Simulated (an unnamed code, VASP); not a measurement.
# Ni in VASP and in the unnamed code

```
Ni
1.0
    -1.38141    1.38141    1.38372
     1.38141   -1.38141    1.38372
     1.38602    1.38602   -1.38372
Ni
1
Direct
  0.00000 0.00000 0.00000
```

Alike in both runs: task single point; functional LDA; k mesh 17 × 17 × 17; occupations fermi-dirac, width 0.05 eV; collinear spin.

|  | VASP | unnamed code |
| --- | --- | --- |
| version | VASP 6.6.1 | unnamed code |
| potentials or method | VASP PAW LDA potentials, release 64 (Ni), cutoff 520 eV | plane waves, PAW |
| valence electrons in the cell | 10 | 18 |

VASP gave:

* pressure (GPa): -10.9
* traceless stress, the component that is largest in VASP (GPa): -0.50
* net moment per atom (μB): 0.41
* size of the moment on the site where the two differ most (μB): 0.41

Estimate the unnamed code's values.

pressure (GPa): -10.7; traceless stress, the component that is largest in VASP (GPa): -0.50; net moment per atom (μB): 0.47; size of the moment on the site where the two differ most (μB): 0.49.

LDA's correlation is that of Perdew and Zunger in VASP and of Perdew and Wang (1992) in the unnamed code. Site moments also hang on the region over which each program counts them. VASP's potentials hold 10 valence electrons a cell and the unnamed code's 18, so a difference there can come from the potentials and not from the codes. The unnamed code's warnings: stress scf threshold loose.
